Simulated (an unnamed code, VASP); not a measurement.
HF: VASP beside the unnamed code

Contents of INCAR:

```
SYSTEM = HF
ALGO = Normal
DIPOL = 0.5 0.5 0.666
EDIFF = 1E-6
ENCUT = 1010
GGA = PE
GGA_COMPAT = .False.
IDIPOL = 3
ISIF = 2
ISMEAR = 0
IVDW = 12
LASPH = .True.
LCHARG = .True.
LDIPOL = .True.
LELF = .True.
LREAL = .False.
LVACPOTAV = .True.
LVHAR = .True.
LWAVE = .False.
NBANDS = 11
NELM = 120
NELMDL = -8
PREC = Accurate
SIGMA = 0.1
```

Contents of KPOINTS:

```
k-points
0
Gamma
  4 4 1
  0 0 0
```

The input POSCAR:

```
HF
1.0
    6.2014901195      0.0000000000      0.0000000000
   -3.1007450597      5.3706479848      0.0000000000
    0.0000000000      0.0000000000     24.3293693490
F H
1 1
Direct
    0.1561764108      0.1639236087      0.6831151481
    0.0831097607      0.0850318744      0.6493775329
```

Input for the unnamed code:

```yaml
crystal:
  lattice:
    - [6.2014901195, 0.0, 0.0]
    - [-3.1007450597, 5.3706479848, 0.0]
    - [0.0, 0.0, 24.329369349]
  atoms:
    - { symbol: F, position: [0.1561764108, 0.1639236087, 0.6831151481] }
    - { symbol: H, position: [0.0831097607, 0.0850318744, 0.6493775329] }
basis:
  ecutwfc: 420
kpoints:
  mp_grid: { grid: [4, 4, 1] }
hamiltonian:
  xc: pbe
  dispersion: d3bj
scf:
  occupations: { method: gaussian, width: 0.1 }
output:
  forces: true
  eigenvalues: true
  write_density: true
  volumetric_format: npy
efield:
  axis: 3
  dipole_correction: true
  ramp_width: 0.04
```

Alike in both runs: task single point; functional PBE; dispersion D3(BJ); k mesh 4 × 4 × 1; occupations gaussian, width 0.1 eV; no spin polarisation.

|  | VASP | unnamed code |
| --- | --- | --- |
| version | VASP 6.6.1 | unnamed code |
| potentials or method | VASP PAW PBE potentials, release 64 (F_h, H_h) | scalar-relativistic, plane waves, PAW |
| plane-wave cutoff (eV) | 1010 | 420 |
| valence electrons in the cell | 8 | 8 |

```csv
,VASP,unnamed code,unnamed code less VASP
gap on the k mesh at the Fermi level (eV),7.81,7.81,-0.004
rms of the force components (eV/Å),0.488,0.477,-0.0108
```

Atom by atom the forces differ by 0.011 eV/Å (rms over components).

Cost of the runs:

- unnamed code: 1.4 s of wall time on 4 threads of an Intel Xeon 6975P-C (Granite Rapids), started by `dft run input.yaml --threads 4 --pin off --max-ram 10240MiB --backend cpu --events-out ev --progress --plain --runs-dir out`.

Each run was timed once on a shared host, so it is rough. A run may also have computed things that aren't shown. The unnamed code was a development build.
